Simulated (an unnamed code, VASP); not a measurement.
AlH6 in VASP and in the unnamed code

The input INCAR:

```
ALGO = Normal
EDIFF = 1E-7
EDIFFG = -0.04
ENCUT = 1230
GGA = PE
GGA_COMPAT = F
IBRION = 2
ISIF = 3
ISMEAR = 0
LASPH = T
LCHARG = F
LREAL = F
LWAVE = F
NELM = 120
NELMIN = 4
NSW = 90
PREC = Accurate
SIGMA = 0.1
```

The input KPOINTS:

```
k-points
0
Gamma
  6 6 4
```

POSCAR

```
AlH6
1.0
    3.6191875100      0.0000000000      0.0000000000
    0.0000000000      3.6191875100      0.0000000000
    0.0000000000      0.0000000000      4.3489626400
Al H
1 6
Direct
    0.5000000000      0.5000000000      0.9304303900
    0.3173891300      0.0000000000      0.0865772100
    0.6826108700      0.0000000000      0.0865772100
    0.0000000000      0.3173891300      0.0865772100
    0.0000000000      0.6826108700      0.0865772100
    0.5000000000      0.0000000000      0.4822293600
    0.0000000000      0.5000000000      0.4822293600
```

Input for the unnamed code:

```yaml
crystal:
  lattice:
    - [3.61918751, 0.0, 0.0]
    - [0.0, 3.61918751, 0.0]
    - [0.0, 0.0, 4.34896264]
  atoms:
    - { symbol: Al, position: [0.5, 0.5, 0.93043039] }
    - { symbol: H, position: [0.31738913, 0.0, 0.08657721] }
    - { symbol: H, position: [0.68261087, 0.0, 0.08657721] }
    - { symbol: H, position: [0.0, 0.31738913, 0.08657721] }
    - { symbol: H, position: [0.0, 0.68261087, 0.08657721] }
    - { symbol: H, position: [0.5, 0.0, 0.48222936] }
    - { symbol: H, position: [0.0, 0.5, 0.48222936] }
basis:
  ecutwfc: 420
kpoints:
  mp_grid: { grid: [6, 6, 4] }
hamiltonian:
  xc: pbe
scf:
  occupations: { method: gaussian, width: 0.1 }
  lower_state_search: "off"
output:
  forces: true
  stress: true
  eigenvalues: true
relax:
  adjacent_minimum: "off"
  f_tol: 0.04
  max_steps: 70
  cell: { stress_tol: 0.4 }
```

Alike in both runs: task relaxation of cell and atoms; functional PBE; k mesh 6 × 6 × 4; occupations gaussian, width 0.1 eV; no spin polarisation.

```csv
,VASP,unnamed code
version,VASP 6.6.1,unnamed code
potentials or method,"VASP PAW PBE potentials, release 64 (Al, H_h)","scalar-relativistic, plane waves, PAW"
plane-wave cutoff (eV),1230,420
valence electrons in the cell,9,9
```

The unnamed code gave:

| Quantity | Value |
| --- | --- |
| gap on the k mesh at the Fermi level, each at its own relaxed structure (eV) | none |
| relaxed volume (Å³/atom) | 13.34 |
| relaxed length of the cell vector where the two differ most in proportion (Å) | 7.473 |

Estimate VASP's values.

gap on the k mesh at the Fermi level, each at its own relaxed structure (eV): none; relaxed volume (Å³/atom): 12.41; relaxed length of the cell vector where the two differ most in proportion (Å): 7.023.

A gap of «none» marks a metal or a gap that the smearing closes. One of these differences is far larger than is usual between the two programs; its cause wasn't traced.

The k mesh is coarse, so the values compare programs but aren't converged. Noted on VASP's run: the volume moved by over 15 %.

Run times:

- unnamed code: 53 s of wall time on 1 thread of an Intel Xeon at 2.7 GHz, started by `dft run input.yaml --threads 1 --pin off --max-ram 2560MiB --backend cpu --events-out ev --progress --plain --runs-dir out`.

Each time is that of a single run on a shared host, so it is rough. The unnamed code's time covers its whole relaxation, of 28 steps. The unnamed code was a development build. These times show the scale of the cost.
